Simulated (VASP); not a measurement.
# KNd2Sb3 (Immm) in VASP: single point with PBE

Aim: the single point of KNd2Sb3 with PBE.

Everything below comes from runs of VASP 6.6.1. Logs are shortened: lines on timing, memory, paths and dates and some standing lists are left out, and cuts for length are marked.

### 1 The cell of the first run

Symmetry: Immm, No. 71, orthorhombic system. The conventional cell has a = 5.416 Å, b = 6.567 Å, c = 11.730 Å, α = 90.00°, β = 90.00°, γ = 90.00°. Within 4.3 Å of K (site symmetry mmm) lie 6 Sb at 3.28 to 3.65 Å and 2 Nd at 3.93 Å. Within 4.1 Å of Nd (site symmetry mm2) lie 6 Sb at 3.09 to 3.33 Å and 1 Nd at 3.88 Å and 1 K at 3.93 Å. Sb (site symmetry mm2) has 4 Nd at 3.09 to 3.32 Å and 1 Sb at 3.42 Å and 2 K at 3.65 Å within 4.1 Å. Within 4.3 Å of Sb (site symmetry mmm) lie 2 K at 3.28 Å and 4 Nd at 3.33 Å and 2 Sb at 3.42 Å.

The cell was generated, and may not be a known phase.

### 2 Single point, PBE

The input, INCAR:

```
SYSTEM = KNd2Sb3
ALGO     = Normal         ! electronic algorithm
EDIFF    = 1E-6           ! SCF threshold, eV
ENCUT    = 500            ! plane-wave cutoff, eV
GGA      = PE             ! functional
GGA_COMPAT= .False.      
ISIF     = 2              ! what is computed and relaxed
ISMEAR   = 0              ! smearing method
LASPH    = .True.         ! aspherical terms in the spheres
LCHARG   = .True.         ! write CHGCAR
LELF     = .True.         ! ELF
LMAXMIX  = 6              ! l up to which the mixer works
LREAL    = .False.        ! projectors in reciprocal space
LVHAR    = .True.       
LWAVE    = .False.        ! write WAVECAR
NBANDS   = 32             ! bands
NELM     = 200            ! most SCF steps
PREC     = Accurate       ! precision mode
SIGMA    = 0.1            ! smearing width, eV
```

The input, KPOINTS:

```
k-points
0
Gamma
  8 8 8
  0 0 0
```

The input, POSCAR:

```
KNd2Sb3
1.0
   -2.7082237877      3.2833248320      5.8648774581
    2.7082237877     -3.2833248320      5.8648774581
    2.7082237877      3.2833248320     -5.8648774581
K Nd Sb
1 2 3
Direct
    0.0000000000      0.0000000000      0.0000000000
    0.6653570008      0.6653570008      0.0000000000
    0.3346429992      0.3346429992      0.0000000000
    0.7918229714      0.2918229714      0.5000000000
    0.2081770286      0.7081770286      0.5000000000
    0.5000000000      0.0000000000      0.5000000000
```

Potentials or basis: VASP PAW PBE potentials, release 64 (K_sv, Nd_3, Sb), 4f in core.

Run with:

```console
$ cat potpaw_PBE.64/K_sv/POTCAR potpaw_PBE.64/Nd_3/POTCAR potpaw_PBE.64/Sb/POTCAR > POTCAR
$ mpirun -np 1 vasp_std > vasp.out
```

OUTCAR:

```text
SYSTEM = KNd2Sb3
   EDIFF = 1E-6
   ENCUT = 500
   GGA = PE
   ISIF = 2
   ISMEAR = 0
   LASPH = .True.
   LREAL = .False.
   NELM = 200
   PREC = Accurate

 ion  position               nearest neighbor table
   1  0.000  0.000  0.000-   6 3.28   6 3.28   4 3.65   5 3.65   4 3.65   5 3.65
   2  0.665  0.665  0.000-   4 3.09   4 3.09   5 3.32   5 3.32   6 3.33   6 3.33
   3  0.335  0.335  0.000-   5 3.09   5 3.09   4 3.32   4 3.32   6 3.33   6 3.33
   4  0.792  0.292  0.500-   2 3.09   2 3.09   3 3.32   3 3.32   6 3.42   1 3.65   1 3.65
   5  0.208  0.708  0.500-   3 3.09   3 3.09   2 3.32   2 3.32   6 3.42   1 3.65   1 3.65
   6  0.500  0.000  0.500-   1 3.28   1 3.28   3 3.33   2 3.33   3 3.33   2 3.33   5 3.42   4 3.42

  LATTYP: Found a body centered orthorhombic cell.
 ALAT       =     5.4164475754
 B/A-ratio  =     1.2123535902
 C/A-ratio  =     2.1655808079

  Lattice vectors:

 A1 = (  -2.7082237877,   3.2833248320,   5.8648774581)
 A2 = (   2.7082237877,  -3.2833248320,   5.8648774581)
 A3 = (   2.7082237877,   3.2833248320,  -5.8648774581)

Analysis of symmetry for initial positions (statically):
=====================================================================
 Subroutine PRICEL returns:
 Original cell was already a primitive cell.

 Routine SETGRP: Setting up the symmetry group for a
 body centered orthorhombic supercell.

 Subroutine GETGRP returns: Found  8 space group operations
 (whereof  8 operations were pure point group operations)
 out of a pool of  8 trial point group operations.

The static configuration has the point symmetry D_2h.

Analysis of symmetry for dynamics (positions and initial velocities):
=====================================================================
 Subroutine PRICEL returns:
 Original cell was already a primitive cell.

 Routine SETGRP: Setting up the symmetry group for a
 body centered orthorhombic supercell.

 Subroutine GETGRP returns: Found  8 space group operations
 (whereof  8 operations were pure point group operations)
 out of a pool of  8 trial point group operations.

The dynamic configuration has the point symmetry D_2h.

 Subroutine INISYM returns: Found  8 space group operations
 (whereof  8 operations are pure point group operations),
 and found     1 'primitive' translations

----------------------------------------------------------------------------------------

                                     Primitive cell

  volume of cell :     208.6015

[... 100 lines left out ...]
   IBRION =     -1    ionic relax: 0-MD 1-quasi-New 2-CG
   NFREE  =      0    steps in history (QN), initial steepest desc. (CG)
   ISIF   =      2    stress and relaxation
   ISYM   =      2    0-nonsym 1-usesym 2-fastsym
   POTIM  = 0.5000    time-step for ionic-motion
   TEBEG  =    0.0;   TEEND  =   0.0 temperature during run
   PSTRESS=    0.0 pullay stress
   NELECT =      46.0000    total number of electrons
   NUPDOWN=      -1.0000    fix difference up-down
   EMIN   =  10.00;   EMAX   =-10.00  energy-range for DOS
   EFERMI =   0.00;   METHOD = LEGACY
   ISMEAR =     0;   SIGMA  =   0.10  broadening in eV -4-tet -1-fermi 0-gaus
   EFERMI_NEDOS =   21; number of points for ismear=-14 and -15
   IALGO  =     38    algorithm
   IMIX   =      4    mixing-type and parameters
     AMIX     =   0.40;   BMIX     =  1.00
     AMIX_MAG =   1.60;   BMIX_MAG =  1.00
  volume/ion in A,a.u.               =      34.77       234.62
  Fermi-wavevector in a.u.,A,eV,Ry     =   0.989058  1.869048 13.309699  0.978235
  Thomas-Fermi vector in A             =   2.120629
   LORBIT       =      0    0 simple, 1 ext, 2 COOP (PROOUT), +10 PAW based schemes
   GGA     = PE    functional components
   LHFCALC =     F    Hartree Fock is set to
   AEXX    =    0.0000 exact exchange contribution
   IVDW    =     0    specifies the selected vdW correction
   LEPSILON=     F    determine dielectric tensor
   LRPA    =     F    only Hartree local field effects (RPA)
 non-spin polarized calculation
 Gauss-broadening in eV      SIGMA  =   0.10
  energy-cutoff  :      500.00
  volume of cell :      208.60
 maximum number of plane-waves:      5328
 NGX is ok and might be reduce to    54

 number of electron      46.0000000 magnetization

 Free energy of the ion-electron system (eV)
  ---------------------------------------------------
  ext. energy  EPLUGINS =         0.00000000
  ---------------------------------------------------
  free energy    TOTEN  =       -27.03516100 eV

  energy without entropy =      -27.03150070  energy(sigma->0) =      -27.03333085

 E-fermi :   3.8574     XC(G=0):  -8.9170

 val. band max:        3.8142378911   @ k =   0.1250   0.3750   0.1250
 cond. band min:       3.8734535193   @ k =   0.2500   0.2500   0.1250
 fundamental gap:      0.0592156282
 Fermi energy:         3.8574324913

 k-point     1 :       0.0000    0.0000    0.0000
  band No.  band energies     occupation
      1     -34.4740      2.00000
      2     -34.4600      2.00000
      3     -26.3498      2.00000
      4     -15.7655      2.00000
      5     -15.5787      2.00000
      6     -15.5721      2.00000
[... 829 lines left out ...]
     31       7.0291      0.00000
     32       7.5922      0.00000

 [... further k-points ...]

------------------------ aborting loop because EDIFF is reached ----------------------------------------

  FORCE on cell =-STRESS in cart. coord.  units (eV):
  Direction    XX          YY          ZZ          XY          YZ          ZX
  --------------------------------------------------------------------------------------
  -------------------------------------------------------------------------------------
  Total        0.3582328      0.1789548      0.1030939      0.0000000      0.0000000      0.0000000
  in kB        2.7514311      1.3744739      0.7918192      0.0000000      0.0000000      0.0000000
  external PRESSURE =       1.6392414 kB  Pullay stress =       0.0000000 kB

 VOLUME and BASIS-vectors are now :
 -----------------------------------------------------------------------------
  energy-cutoff  :      500.00
  volume of cell :      208.60
      direct lattice vectors                 reciprocal lattice vectors
    -2.708223788  3.283324832  5.864877458     0.000000000  0.152284658  0.085253273
     2.708223788 -3.283324832  5.864877458     0.184622852  0.000000000  0.085253273
     2.708223788  3.283324832 -5.864877458     0.184622852  0.152284658  0.000000000

 POSITION                                       TOTAL-FORCE (eV/Angst)
 -----------------------------------------------------------------------------------
      0.00000      0.00000      0.00000         0.000000     -0.000000     -0.000000
      0.00000      0.00000      7.80447        -0.000000     -0.000000     -0.003466
      0.00000      0.00000      3.92528         0.000000     -0.000000      0.003466
      0.00000      3.28332      3.42301         0.000000     -0.000000      0.010183
      2.70822     -0.00000      2.44187        -0.000000      0.000000     -0.010183
      0.00000      3.28332      0.00000         0.000000     -0.000000      0.000000
 -----------------------------------------------------------------------------------
    total drift:                                0.000000      0.000000      0.000000

  FREE ENERGIE OF THE ION-ELECTRON SYSTEM (eV)
  ---------------------------------------------------
  free  energy   TOTEN  =       -27.0351609964 eV

  energy  without entropy=      -27.0315007026  energy(sigma->0) =      -27.03333085
```

OSZICAR:

```text
N       E                     dE             d eps       ncg     rms          rms(c)
DAV:   1     0.338249611958E+03    0.33825E+03   -0.18576E+04  6080   0.121E+03
DAV:   2    -0.178879726616E+01   -0.34004E+03   -0.32938E+03  7032   0.301E+02
DAV:   3    -0.257766601532E+02   -0.23988E+02   -0.23609E+02  9352   0.708E+01
DAV:   4    -0.274649769207E+02   -0.16883E+01   -0.16795E+01  9920   0.155E+01
DAV:   5    -0.275129573432E+02   -0.47980E-01   -0.47975E-01  8472   0.250E+00    0.890E+00
DAV:   6    -0.271339340848E+02    0.37902E+00   -0.60991E-01  7856   0.315E+00    0.540E+00
DAV:   7    -0.270328762491E+02    0.10106E+00   -0.50893E-01  8472   0.306E+00    0.116E+00
DAV:   8    -0.270341096864E+02   -0.12334E-02   -0.70583E-02  8952   0.959E-01    0.353E-01
DAV:   9    -0.270349260201E+02   -0.81633E-03   -0.56489E-03  8696   0.277E-01    0.141E-01
DAV:  10    -0.270351534615E+02   -0.22744E-03   -0.11307E-03  7736   0.164E-01    0.315E-02
DAV:  11    -0.270351543385E+02   -0.87698E-06   -0.11917E-04  8656   0.425E-02    0.184E-02
DAV:  12    -0.270351600492E+02   -0.57107E-05   -0.20838E-05  7648   0.160E-02    0.646E-03
DAV:  13    -0.270351617669E+02   -0.17177E-05   -0.35446E-06  6688   0.905E-03    0.415E-03
DAV:  14    -0.270351609964E+02    0.77050E-06   -0.74799E-07  4968   0.438E-03
   1 F= -.27035161E+02 E0= -.27033331E+02  d E =-.366029E-02
```

Wall time 23 min (1 thread of Intel Xeon Platinum 8259CL at 2.50GHz (Skylake/Cascade Lake), shared host); peak memory 0.79 GiB.

What came out:

```
Free energy            : -27.0352 eV
Pressure               : 0.2 GPa
Largest force          : 0.010 eV/Å
Band gap on the k mesh : zero (bands 23 and 24 overlap by 0.59 eV)
```

Forces on the atoms (eV/Å):
```
K    0.000  0.000  0.000
Nd   0.000  0.000 -0.003
Nd   0.000  0.000  0.003
Sb   0.000  0.000  0.010
Sb   0.000  0.000 -0.010
Sb   0.000  0.000  0.000
```

Stress tensor (GPa, compression positive):
```
0.28 0.00 0.00
0.00 0.14 0.00
0.00 0.00 0.08
```

Caveat: spin-orbit coupling is left out, which moves the levels of the heavy elements; the 4f electrons are frozen in the core, so they carry no moment and show no levels.

The gap in the log of VASP goes by the Fermi energy; the results here count the filled bands.